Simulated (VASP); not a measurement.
# Te2Pt in VASP: single point with LDA

Aim: the single point of Te2Pt with LDA.

Everything below comes from runs of VASP 6.6.1. Logs are shortened: lines on timing, memory, paths and dates and some standing lists are left out, and cuts for length are marked.

## Step 1: The cell of the first run

The cell holds a slab with vacuum, 3 atoms: a = 3.944 Å, b = 3.944 Å, c = 21.460 Å, α = 90.00°, β = 90.00°, γ = 120.00°.

## Step 2: Single point, LDA

Contents of INCAR:

```
  PREC = Accurate
  ENCUT = 400
  EDIFF = 1E-6
  ISMEAR = 0
  SIGMA = 0.04
  LREAL = False
  LASPH = True
  NELM = 120
  ALGO = Normal
  ISIF = 2
  LWAVE = False
  LCHARG = True
  LDIPOL = True
  IDIPOL = 3
  DIPOL = 0.5 0.5 0.415
  LELF = True
  LVHAR = True
  LVACPOTAV = True
  NBANDS = 18
  GGA_COMPAT = False
  NELMDL = -8
```

Contents of KPOINTS:

```
Automatic mesh
0
Gamma
  12 12 1
```

Contents of POSCAR:

```
Te2Pt
1.0
    3.9444872027      0.0000000000      0.0000000000
   -1.9722436014      3.4160261224      0.0000000000
    0.0000000000      0.0000000000     21.4600000000
Te Pt
2 1
Direct
    0.3333333333      0.6666666667      0.3511339786
    0.6666666667      0.3333333333      0.4790055239
    0.0000000000      0.0000000000      0.4149472285
```

Potentials or basis: VASP PAW LDA potentials, release 64 (Te, Pt).

On the command line:

```console
cat potpaw_LDA.64/Te/POTCAR potpaw_LDA.64/Pt/POTCAR > POTCAR
mpirun -np 1 vasp_std > vasp.out
```

OUTCAR:

```text
PREC = Accurate
   ENCUT = 400
   EDIFF = 1E-6
   ISMEAR = 0
   LREAL = False
   LASPH = True
   NELM = 120
   ISIF = 2
   NELMDL = -8

 ion  position               nearest neighbor table
   1  0.333  0.667  0.351-   3 2.66   3 2.66   3 2.66   2 3.57   2 3.57   2 3.57
   2  0.667  0.333  0.479-   3 2.66   3 2.66   3 2.66   1 3.57   1 3.57   1 3.57
   3  0.000  0.000  0.415-   1 2.66   1 2.66   1 2.66   2 2.66   2 2.66   2 2.66

  LATTYP: Found a hexagonal cell.
 ALAT       =     3.9444872027
 C/A-ratio  =     5.4405044046

  Lattice vectors:

 A1 = (   3.9444872027,   0.0000000000,   0.0000000000)
 A2 = (  -1.9722436014,   3.4160261224,   0.0000000000)
 A3 = (   0.0000000000,   0.0000000000,  21.4600000000)

Analysis of symmetry for initial positions (statically):
=====================================================================
 Subroutine PRICEL returns:
 Original cell was already a primitive cell.

 Routine SETGRP: Setting up the symmetry group for a
 hexagonal supercell.

 Subroutine GETGRP returns: Found  6 space group operations
 (whereof  6 operations were pure point group operations)
 out of a pool of 24 trial point group operations.

The static configuration has the point symmetry C_3v.

Analysis of symmetry for dynamics (positions and initial velocities):
=====================================================================
 Subroutine PRICEL returns:
 Original cell was already a primitive cell.

 Routine SETGRP: Setting up the symmetry group for a
 hexagonal supercell.

 Subroutine GETGRP returns: Found  6 space group operations
 (whereof  6 operations were pure point group operations)
 out of a pool of 24 trial point group operations.

The dynamic configuration has the point symmetry C_3v.

 Subroutine INISYM returns: Found  6 space group operations
 (whereof  6 operations are pure point group operations),
 and found     1 'primitive' translations

----------------------------------------------------------------------------------------

                                     Primitive cell

  volume of cell :     289.1622

  direct lattice vectors                    reciprocal lattice vectors
     3.944487203  0.000000000  0.000000000     0.253518379  0.146368904  0.000000000
    -1.972243601  3.416026122  0.000000000     0.000000000  0.292737808  0.000000000
     0.000000000  0.000000000 21.460000000     0.000000000  0.000000000  0.046598322

  length of vectors
     3.944487203  3.944487203 21.460000000     0.292737808  0.292737808  0.046598322

  position of ions in fractional coordinates (direct lattice)
     0.333333333  0.666666667  0.351133979
     0.666666667  0.333333333  0.479005524
     0.000000000  0.000000000  0.414947228

  ion indices of the primitive-cell ions
   primitive index   ion index
                 1           1
                 2           2
                 3           3

----------------------------------------------------------------------------------------

 KPOINTS: Automatic mesh

Automatic generation of k-mesh.
 Grid dimensions read from file:
 generate k-points for:   12   12    1

 Generating k-lattice:

  Cartesian coordinates                     Fractional coordinates (reciprocal lattice)
     0.021126532  0.012197409  0.000000000     0.083333333 -0.000000000  0.000000000
     0.000000000  0.024394817  0.000000000     0.000000000  0.083333333  0.000000000
     0.000000000  0.000000000  0.046598322     0.000000000  0.000000000  1.000000000

  Length of vectors
     0.024394817  0.024394817  0.046598322

  Shift w.r.t. Gamma in fractional coordinates (k-lattice)
     0.000000000  0.000000000  0.000000000

 Subroutine IBZKPT returns following result:
 ===========================================

 Found     19 irreducible k-points:

 Following reciprocal coordinates:
            Coordinates               Weight
  0.000000  0.000000  0.000000      1.000000
  0.083333  0.000000  0.000000      6.000000
  0.166667  0.000000  0.000000      6.000000
  0.250000  0.000000  0.000000      6.000000
  0.333333  0.000000  0.000000      6.000000
  0.416667  0.000000  0.000000      6.000000
[... 11 lines left out ...]
  0.333333  0.250000  0.000000     12.000000
  0.333333  0.333333  0.000000      2.000000
   k-points           NKPTS =     19   k-points in BZ     NKDIM =     19   number of bands    NBANDS=     18
   number of dos      NEDOS =    301   number of ions     NIONS =      3
   total plane-waves  NPLWV = 109760
   dimension x,y,z NGX =    28 NGY =   28 NGZ =  140
   dimension x,y,z NGXF=    56 NGYF=   56 NGZF=  280
   ions per type =               2   1
   NGX,Y,Z   is equivalent  to a cutoff of  11.80, 11.80, 10.85 a.u.
   NGXF,Y,Z  is equivalent  to a cutoff of  23.60, 23.60, 21.69 a.u.
 SYSTEM =  unknown system
   PREC   = accura    normal or accurate (medium, high low for compatibility)
   ISTART =      0    job   : 0-new  1-cont  2-samecut
   ICHARG =      2    charge: 1-file 2-atom 10-const
   ISPIN  =      1    spin polarized calculation?
   LNONCOLLINEAR =      F non collinear calculations
   LSORBIT =      F    spin-orbit coupling
   LASPH  =      T    aspherical Exc in radial PAW
   ENCUT  =  400.0 eV  29.40 Ry    5.42 a.u.   6.43  6.43 35.00*2*pi/ulx,y,z
   NELM   =    120;   NELMIN=  2; NELMDL= -8     # of ELM steps
   EDIFF  = 0.1E-05   stopping-criterion for ELM
   LREAL  =      F    real-space projection
   EDIFFG = 0.1E-04   stopping-criterion for IOM
   NSW    =      0    number of steps for IOM
   IBRION =     -1    ionic relax: 0-MD 1-quasi-New 2-CG
   NFREE  =      0    steps in history (QN), initial steepest desc. (CG)
   ISIF   =      2    stress and relaxation
   ISYM   =      2    0-nonsym 1-usesym 2-fastsym
   POTIM  = 0.5000    time-step for ionic-motion
   TEBEG  =    0.0;   TEEND  =   0.0 temperature during run
   PSTRESS=    0.0 pullay stress
   NELECT =      22.0000    total number of electrons
   NUPDOWN=      -1.0000    fix difference up-down
   EMIN   =  10.00;   EMAX   =-10.00  energy-range for DOS
   EFERMI =   0.00;   METHOD = LEGACY
   ISMEAR =     0;   SIGMA  =   0.04  broadening in eV -4-tet -1-fermi 0-gaus
   EFERMI_NEDOS =   21; number of points for ismear=-14 and -15
   IALGO  =     38    algorithm
   IMIX   =      4    mixing-type and parameters
     AMIX     =   0.40;   BMIX     =  1.00
     AMIX_MAG =   1.60;   BMIX_MAG =  1.00
  volume/ion in A,a.u.               =      96.39       650.45
  Fermi-wavevector in a.u.,A,eV,Ry     =   0.693695  1.310893  6.547297  0.481213
  Thomas-Fermi vector in A             =   1.775980
   LORBIT       =      0    0 simple, 1 ext, 2 COOP (PROOUT), +10 PAW based schemes
   GGA     = CA    functional components
   LHFCALC =     F    Hartree Fock is set to
   AEXX    =    0.0000 exact exchange contribution
   IVDW    =     0    specifies the selected vdW correction
   LEPSILON=     F    determine dielectric tensor
   LRPA    =     F    only Hartree local field effects (RPA)
 non-spin polarized calculation
 Gauss-broadening in eV      SIGMA  =   0.04
  energy-cutoff  :      400.00
  volume of cell :      289.16
 maximum number of plane-waves:      5293
 NGX is ok and might be reduce to    28
   NGX = 13   NGY = 13   NGZ = 69

 dipolmoment           0.000000      0.000000      0.000073 electrons x Angstroem

 number of electron      21.9999996 magnetization

 dipolmoment           0.000000      0.000000     -0.000186 electrons x Angstroem

 Free energy of the ion-electron system (eV)
  ---------------------------------------------------
  ext. energy  EPLUGINS =         0.00000000
  ---------------------------------------------------
  free energy    TOTEN  =       -15.96611142 eV

  energy without entropy =      -15.96611142  energy(sigma->0) =      -15.96611142

 E-fermi :  -1.3937     XC(G=0):  -3.3885

 val. band max:       -1.6121644910   @ k =   0.0000   0.0000   0.0000
 cond. band min:      -0.9276486332   @ k =   0.2500   0.2500   0.0000
 fundamental gap:      0.6845158578
 Fermi energy:        -1.3937051902

 k-point     1 :       0.0000    0.0000    0.0000
  band No.  band energies     occupation
      1     -14.8705      2.00000
      2     -12.6975      2.00000
      3      -7.0395      2.00000
      4      -7.0395      2.00000
      5      -6.9934      2.00000
      6      -5.1974      2.00000
[... 10 lines left out ...]
     17       3.4324      0.00000
     18       4.2818      0.00000

 k-point     2 :       0.0833    0.0000    0.0000
  band No.  band energies     occupation
      1     -14.7899      2.00000
      2     -12.6961      2.00000
      3      -7.0609      2.00000
      4      -7.0002      2.00000
      5      -6.9246      2.00000
      6      -5.2652      2.00000
[... 10 lines left out ...]
     17       3.5591      0.00000
     18       4.1016      0.00000

 k-point     3 :       0.1667    0.0000    0.0000
  band No.  band energies     occupation
      1     -14.5552      2.00000
      2     -12.6955      2.00000
      3      -7.0962      2.00000
      4      -6.8947      2.00000
      5      -6.7291      2.00000
      6      -5.5153      2.00000
[... 10 lines left out ...]
     17       3.9037      0.00000
     18       4.3218      0.00000

 k-point     4 :       0.2500    0.0000    0.0000
  band No.  band energies     occupation
      1     -14.1904      2.00000
      2     -12.7038      2.00000
      3      -7.1139      2.00000
      4      -6.7640      2.00000
      5      -6.4926      2.00000
      6      -5.9762      2.00000
[... 270 lines left out ...]
      4      -6.9041      2.00000
      5      -6.4859      2.00000
      6      -5.7034      2.00000
[... 10 lines left out ...]
     17       5.6303      0.00000
     18       5.6934      0.00000

 k-point    18 :       0.3333    0.2500    0.0000
  band No.  band energies     occupation
      1     -12.9368      2.00000
      2     -12.8075      2.00000
      3      -7.6475      2.00000
      4      -6.9027      2.00000
      5      -6.6223      2.00000
      6      -5.5747      2.00000
[... 10 lines left out ...]
     17       5.5554      0.00000
     18       5.9625      0.00000

 k-point    19 :       0.3333    0.3333    0.0000
  band No.  band energies     occupation
      1     -12.8322      2.00000
      2     -12.8241      2.00000
      3      -7.5238      2.00000
      4      -6.9330      2.00000
      5      -6.9294      2.00000
      6      -5.5121      2.00000
[... 10 lines left out ...]
     17       5.5214      0.00000
     18       5.8668      0.00000

------------------------ aborting loop because EDIFF is reached ----------------------------------------

  FORCE on cell =-STRESS in cart. coord.  units (eV):
  Direction    XX          YY          ZZ          XY          YZ          ZX
  --------------------------------------------------------------------------------------
  -------------------------------------------------------------------------------------
  Total       -0.0818772     -0.0818772      0.0146219      0.0000000      0.0000000     -0.0000000
  in kB       -0.4536614     -0.4536614      0.0810163      0.0000000      0.0000000     -0.0000000
  external PRESSURE =      -0.2754355 kB  Pullay stress =       0.0000000 kB

 VOLUME and BASIS-vectors are now :
 -----------------------------------------------------------------------------
  energy-cutoff  :      400.00
  volume of cell :      289.16
      direct lattice vectors                 reciprocal lattice vectors
     3.944487203  0.000000000  0.000000000     0.253518379  0.146368904  0.000000000
    -1.972243601  3.416026122  0.000000000     0.000000000  0.292737808  0.000000000
     0.000000000  0.000000000 21.460000000     0.000000000  0.000000000  0.046598322

 POSITION                                       TOTAL-FORCE (eV/Angst)
 -----------------------------------------------------------------------------------
     -0.00000      2.27735      7.53534        -0.000000     -0.000000     -0.030201
      1.97224      1.13868     10.27946         0.000000      0.000000     -0.006716
      0.00000      0.00000      8.90477         0.000000      0.000000      0.036917
 -----------------------------------------------------------------------------------
    total drift:                                0.000000     -0.000000      0.000201

  FREE ENERGIE OF THE ION-ELECTRON SYSTEM (eV)
  ---------------------------------------------------
  free  energy   TOTEN  =       -15.9661114196 eV

  energy  without entropy=      -15.9661114196  energy(sigma->0) =      -15.96611142

 vacuum level on the upper side and lower side of the slab         3.334         3.337
```

Run time: 1.7 min. Hardware: 1 thread of Intel Xeon 8481C, shared host; peak memory 0.29 GiB.

Results:

```yaml
Free_energy: -15.9661 eV
Largest_force: 0.037 eV/Å
Band_gap_on_the_k_mesh: 0.68 eV (least direct gap 1.23 eV)
```

Forces in eV/Å, atoms in the order of the input:
```
Te   0.000  0.000 -0.030
Te   0.000  0.000 -0.007
Pt   0.000  0.000  0.037
```

Caveat: spin-orbit coupling is left out, which moves the levels of the heavy elements.
